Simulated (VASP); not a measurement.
# GaAs (F-43m) in VASP: single point with LDA

Aim: the single point of GaAs with LDA.

Program: VASP 6.6.1. These are calculated values, not measurements. Logs are shortened: lines on timing, memory, paths and dates and some standing lists are left out, and cuts for length are marked.

### Step 1. The cell of the first run

The structure is cubic, space group F-43m (No. 216). The conventional cell has a = 5.603 Å, b = 5.603 Å, c = 5.603 Å, α = 90.00°, β = 90.00°, γ = 90.00°. Ga (site symmetry -43m) has 4 As at 2.43 Å within 3.2 Å. As (site symmetry -43m) has 4 Ga at 2.43 Å within 3.2 Å.

### Step 2. Single point, LDA

Input file INCAR:

```
SYSTEM = GaAs
  PREC = Accurate
  ENCUT = 520
  EDIFF = 1E-7
  ISMEAR = 0
  SIGMA = 0.02
  LREAL = Auto
  LASPH = .TRUE.
  NELM = 100
  ALGO = Normal
  ISIF = 2
  LWAVE = .FALSE.
  LCHARG = .TRUE.
  LELF = .TRUE.
  LVHAR = .TRUE.
  NBANDS = 166
```

Input file KPOINTS:

```
regular mesh
0
G
  3 3 3
  0 0 0
```

Input file POSCAR:

```
GaAs
1.0
   -5.6033815714      5.6033815714      5.6033815714
    5.6033815714     -5.6033815714      5.6033815714
    5.6033815714      5.6033815714     -5.6033815714
Ga As
16 16
Direct
    0.0000000000      0.2500000000      0.7500000000
    0.0000000000      0.5000000000      0.5000000000
    0.0000000000      0.7500000000      0.2500000000
    0.2500000000      0.0000000000      0.7500000000
    0.0000000000      0.0000000000      0.0000000000
    0.2500000000      0.2500000000      0.5000000000
    0.2500000000      0.5000000000      0.2500000000
    0.5000000000      0.7500000000      0.7500000000
    0.2500000000      0.7500000000      0.0000000000
    0.5000000000      0.0000000000      0.5000000000
    0.5000000000      0.2500000000      0.2500000000
    0.7500000000      0.5000000000      0.7500000000
    0.5000000000      0.5000000000      0.0000000000
    0.7500000000      0.7500000000      0.5000000000
    0.7500000000      0.0000000000      0.2500000000
    0.7500000000      0.2500000000      0.0000000000
    0.7500000000      0.0000000000      0.5000000000
    0.7500000000      0.2500000000      0.2500000000
    0.7500000000      0.5000000000      0.0000000000
    0.0000000000      0.7500000000      0.5000000000
    0.7500000000      0.7500000000      0.7500000000
    0.0000000000      0.0000000000      0.2500000000
    0.0000000000      0.2500000000      0.0000000000
    0.2500000000      0.5000000000      0.5000000000
    0.0000000000      0.5000000000      0.7500000000
    0.2500000000      0.7500000000      0.2500000000
    0.2500000000      0.0000000000      0.0000000000
    0.5000000000      0.2500000000      0.5000000000
    0.2500000000      0.2500000000      0.7500000000
    0.5000000000      0.5000000000      0.2500000000
    0.5000000000      0.7500000000      0.0000000000
    0.5000000000      0.0000000000      0.7500000000
```

Potentials or basis: VASP PAW LDA potentials, release 64 (Ga_d, As).

Started as:

```sh
$ cat potpaw_LDA.64/Ga_d/POTCAR potpaw_LDA.64/As/POTCAR > POTCAR
$ mpirun -np 1 vasp_std > vasp.out
```

OUTCAR:

```text
SYSTEM = GaAs
   PREC = Accurate
   ENCUT = 520
   EDIFF = 1E-7
   ISMEAR = 0
   LREAL = Auto
   LASPH = .TRUE.
   NELM = 100
   ISIF = 2

 ion  position               nearest neighbor table
   1  0.000  0.250  0.750-  17 2.43  23 2.43  25 2.43  29 2.43
   2  0.000  0.500  0.500-  18 2.43  20 2.43  24 2.43  25 2.43
   3  0.000  0.750  0.250-  19 2.43  20 2.43  22 2.43  26 2.43
   4  0.250  0.000  0.750-  20 2.43  27 2.43  29 2.43  32 2.43
   5  0.000  0.000  0.000-  21 2.43  22 2.43  23 2.43  27 2.43
   6  0.250  0.250  0.500-  22 2.43  24 2.43  28 2.43  29 2.43
[... 24 lines left out ...]
  31  0.500  0.750  0.000-   8 2.43   9 2.43  13 2.43  15 2.43
  32  0.500  0.000  0.750-   4 2.43   8 2.43  10 2.43  16 2.43

  LATTYP: Found a body centered cubic cell.
 ALAT       =    11.2067631428

  Lattice vectors:

 A1 = (  -5.6033815714,   5.6033815714,   5.6033815714)
 A2 = (   5.6033815714,  -5.6033815714,   5.6033815714)
 A3 = (   5.6033815714,   5.6033815714,  -5.6033815714)

Analysis of symmetry for initial positions (statically):
=====================================================================
 Subroutine PRICEL returns following result:

  LATTYP: Found a face centered cubic cell.
 ALAT       =     5.6033815714

  Lattice vectors:

 A1 = (   2.8016907857,  -2.8016907857,   0.0000000000)
 A2 = (   0.0000000000,  -2.8016907857,  -2.8016907857)
 A3 = (   2.8016907857,  -0.0000000000,  -2.8016907857)

  16 primitive cells build up your supercell.

 Routine SETGRP: Setting up the symmetry group for a
 body centered cubic supercell.

 Subroutine GETGRP returns: Found 24 space group operations
 (whereof 24 operations were pure point group operations)
 out of a pool of 48 trial point group operations.

The static configuration has the point symmetry T_d .

Analysis of symmetry for dynamics (positions and initial velocities):
=====================================================================
 Subroutine PRICEL returns following result:

  LATTYP: Found a face centered cubic cell.
 ALAT       =     5.6033815714

  Lattice vectors:

 A1 = (   2.8016907857,  -2.8016907857,   0.0000000000)
 A2 = (   0.0000000000,  -2.8016907857,  -2.8016907857)
 A3 = (   2.8016907857,  -0.0000000000,  -2.8016907857)

  16 primitive cells build up your supercell.

 Routine SETGRP: Setting up the symmetry group for a
 body centered cubic supercell.

 Subroutine GETGRP returns: Found 24 space group operations
 (whereof 24 operations were pure point group operations)
 out of a pool of 48 trial point group operations.

The dynamic configuration has the point symmetry T_d .

 Subroutine INISYM returns: Found 24 space group operations
 (whereof 24 operations are pure point group operations),
 and found    16 'primitive' translations

----------------------------------------------------------------------------------------

                                     Primitive cell

  volume of cell :      43.9836

  direct lattice vectors                    reciprocal lattice vectors
     2.801690786 -2.801690786  0.000000000     0.178463663 -0.178463663  0.178463663
     0.000000000 -2.801690786 -2.801690786    -0.178463663 -0.178463663 -0.178463663
     2.801690786 -0.000000000 -2.801690786     0.178463663  0.178463663 -0.178463663

  length of vectors
     3.962189107  3.962189107  3.962189107     0.309108131  0.309108131  0.309108131

  position of ions in fractional coordinates (direct lattice)
     1.000000000  0.000000000  1.000000000
     0.750000000  0.750000000  0.750000000

  ion indices of the primitive-cell ions
   primitive index   ion index
                 1           1
                 2          29

----------------------------------------------------------------------------------------

 KPOINTS: regular mesh

Automatic generation of k-mesh.
 Grid dimensions read from file:
 generate k-points for:    3    3    3

 Generating k-lattice:

  Cartesian coordinates                     Fractional coordinates (reciprocal lattice)
     0.000000000  0.029743944  0.029743944     0.333333333  0.000000000  0.000000000
     0.029743944  0.000000000  0.029743944     0.000000000  0.333333333  0.000000000
     0.029743944  0.029743944  0.000000000     0.000000000  0.000000000  0.333333333

  Length of vectors
     0.042064289  0.042064289  0.042064289

  Shift w.r.t. Gamma in fractional coordinates (k-lattice)
     0.000000000  0.000000000  0.000000000

 Subroutine IBZKPT returns following result:
 ===========================================

 Found      4 irreducible k-points:

 Following reciprocal coordinates:
            Coordinates               Weight
  0.000000  0.000000  0.000000      1.000000
  0.333333  0.000000  0.000000     12.000000
  0.333333  0.333333  0.000000      8.000000
 -0.333333  0.333333  0.333333      6.000000
   k-points           NKPTS =      4   k-points in BZ     NKDIM =      4   number of bands    NBANDS=    166
   number of dos      NEDOS =    301   number of ions     NIONS =     32
   total plane-waves  NPLWV = 373248
   dimension x,y,z NGX =    72 NGY =   72 NGZ =   72
   dimension x,y,z NGXF=   144 NGYF=  144 NGZF=  144
   ions per type =              16  16
   NGX,Y,Z   is equivalent  to a cutoff of  12.33, 12.33, 12.33 a.u.
   NGXF,Y,Z  is equivalent  to a cutoff of  24.67, 24.67, 24.67 a.u.
 SYSTEM =  GaAs
   PREC   = accura    normal or accurate (medium, high low for compatibility)
   ISTART =      0    job   : 0-new  1-cont  2-samecut
   ICHARG =      2    charge: 1-file 2-atom 10-const
   ISPIN  =      1    spin polarized calculation?
   LNONCOLLINEAR =      F non collinear calculations
   LSORBIT =      F    spin-orbit coupling
   LASPH  =      T    aspherical Exc in radial PAW
   ENCUT  =  520.0 eV  38.22 Ry    6.18 a.u.  18.05 18.05 18.05*2*pi/ulx,y,z
   NELM   =    100;   NELMIN=  2; NELMDL= -5     # of ELM steps
   EDIFF  = 0.1E-06   stopping-criterion for ELM
   LREAL  =      T    real-space projection
   EDIFFG = 0.1E-05   stopping-criterion for IOM
   NSW    =      0    number of steps for IOM
   IBRION =     -1    ionic relax: 0-MD 1-quasi-New 2-CG
   NFREE  =      0    steps in history (QN), initial steepest desc. (CG)
   ISIF   =      2    stress and relaxation
   ISYM   =      2    0-nonsym 1-usesym 2-fastsym
   POTIM  = 0.5000    time-step for ionic-motion
   TEBEG  =    0.0;   TEEND  =   0.0 temperature during run
   PSTRESS=    0.0 pullay stress
   NELECT =     288.0000    total number of electrons
   NUPDOWN=      -1.0000    fix difference up-down
   EMIN   =  10.00;   EMAX   =-10.00  energy-range for DOS
   EFERMI =   0.00;   METHOD = LEGACY
   ISMEAR =     0;   SIGMA  =   0.02  broadening in eV -4-tet -1-fermi 0-gaus
   EFERMI_NEDOS =   21; number of points for ismear=-14 and -15
   IALGO  =     38    algorithm
   IMIX   =      4    mixing-type and parameters
     AMIX     =   0.40;   BMIX     =  1.00
     AMIX_MAG =   1.60;   BMIX_MAG =  1.00
  volume/ion in A,a.u.               =      21.99       148.41
  Fermi-wavevector in a.u.,A,eV,Ry     =   1.215445  2.296859 20.099990  1.477308
  Thomas-Fermi vector in A             =   2.350832
   LORBIT       =      0    0 simple, 1 ext, 2 COOP (PROOUT), +10 PAW based schemes
   GGA     = CA    functional components
   LHFCALC =     F    Hartree Fock is set to
   AEXX    =    0.0000 exact exchange contribution
   IVDW    =     0    specifies the selected vdW correction
   LEPSILON=     F    determine dielectric tensor
   LRPA    =     F    only Hartree local field effects (RPA)
 non-spin polarized calculation
 Gauss-broadening in eV      SIGMA  =   0.02
  energy-cutoff  :      520.00
  volume of cell :      703.74
 maximum number of plane-waves:     19069
   NGX = 37   NGY = 37   NGZ = 37

 number of electron     287.9999702 magnetization

 Free energy of the ion-electron system (eV)
  ---------------------------------------------------
  ext. energy  EPLUGINS =         0.00000000
  ---------------------------------------------------
  free energy    TOTEN  =      -154.25958929 eV

  energy without entropy =     -154.25958929  energy(sigma->0) =     -154.25958929

 E-fermi :   4.2040     XC(G=0): -10.0313

 val. band max:        4.0599644839   @ k =   0.0000   0.0000   0.0000
 cond. band min:       4.5947830088   @ k =   0.0000   0.0000   0.0000
 fundamental gap:      0.5348185249
 Fermi energy:         4.2039810539

 k-point     1 :       0.0000    0.0000    0.0000
  band No.  band energies     occupation
      1     -11.0378      2.00000
      2     -11.0378      2.00000
      3     -11.0378      2.00000
      4     -11.0010      2.00000
      5     -11.0010      2.00000
      6     -11.0010      2.00000
[... 148 lines left out ...]
    155       6.7487      0.00000
    156       6.7487      0.00000

 k-point     2 :       0.3333    0.0000    0.0000
  band No.  band energies     occupation
      1     -11.0317      2.00000
      2     -11.0289      2.00000
      3     -11.0289      2.00000
      4     -11.0186      2.00000
      5     -11.0113      2.00000
      6     -11.0113      2.00000
[... 148 lines left out ...]
    155       6.5452      0.00000
    156       6.6517      0.00000

 k-point     3 :       0.3333    0.3333    0.0000
  band No.  band energies     occupation
      1     -11.0212      2.00000
      2     -11.0212      2.00000
      3     -11.0212      2.00000
      4     -11.0212      2.00000
      5     -11.0212      2.00000
      6     -11.0212      2.00000
[... 148 lines left out ...]
    155       6.5008      0.00000
    156       6.5008      0.00000

 k-point     4 :      -0.3333    0.3333    0.3333
  band No.  band energies     occupation
      1     -11.0277      2.00000
      2     -11.0277      2.00000
      3     -11.0208      2.00000
      4     -11.0208      2.00000
      5     -11.0208      2.00000
      6     -11.0208      2.00000
[... 148 lines left out ...]
    155       6.6020      0.00000
    156       7.1617      0.00000
 [bands above 156 left out]

------------------------ aborting loop because EDIFF is reached ----------------------------------------

  FORCE on cell =-STRESS in cart. coord.  units (eV):
  Direction    XX          YY          ZZ          XY          YZ          ZX
  --------------------------------------------------------------------------------------
  -------------------------------------------------------------------------------------
  Total        0.7600425      0.7600425      0.7600425      0.0000000      0.0000000      0.0000000
  in kB        1.7303656      1.7303656      1.7303656      0.0000000      0.0000000      0.0000000
  external PRESSURE =       1.7303656 kB  Pullay stress =       0.0000000 kB

 VOLUME and BASIS-vectors are now :
 -----------------------------------------------------------------------------
  energy-cutoff  :      520.00
  volume of cell :      703.74
      direct lattice vectors                 reciprocal lattice vectors
    -5.603381571  5.603381571  5.603381571     0.000000000  0.089231831  0.089231831
     5.603381571 -5.603381571  5.603381571     0.089231831  0.000000000  0.089231831
     5.603381571  5.603381571 -5.603381571     0.089231831  0.089231831  0.000000000

 POSITION                                       TOTAL-FORCE (eV/Angst)
 -----------------------------------------------------------------------------------
      5.60338      2.80169     -2.80169        -0.000000      0.000000     -0.000000
      5.60338      0.00000      0.00000         0.000000     -0.000000      0.000000
      5.60338     -2.80169      2.80169        -0.000000      0.000000      0.000000
      2.80169      5.60338     -2.80169         0.000000      0.000000     -0.000000
      0.00000      0.00000      0.00000         0.000000      0.000000      0.000000
      2.80169      2.80169      0.00000        -0.000000      0.000000      0.000000
[... 24 lines left out ...]
      1.40085     -1.40085      7.00423        -0.000000      0.000000      0.000000
      1.40085      7.00423     -1.40085         0.000000     -0.000000     -0.000000
 -----------------------------------------------------------------------------------
    total drift:                                0.000016      0.000016      0.000018

  FREE ENERGIE OF THE ION-ELECTRON SYSTEM (eV)
  ---------------------------------------------------
  free  energy   TOTEN  =      -154.2595892943 eV

  energy  without entropy=     -154.2595892943  energy(sigma->0) =     -154.25958929
```

Run time: 11 min. Hardware: 1 thread of Intel Xeon 6975P-C (Granite Rapids), shared host; peak memory 0.73 GiB.

Results:

* Free energy: -154.2596 eV
* Pressure: 0.2 GPa
* Band gap on the k mesh: 0.53 eV

Levels at points of the mesh, in eV from the valence-band top:
```
           k point  band 142  band 143  band 144  band 145  band 146  band 147
(0.00, 0.00, 0.00)      0.00      0.00      0.00      0.53      1.29      1.29
```

Caveat: semilocal functionals underestimate gaps, and a narrow one can read as zero.
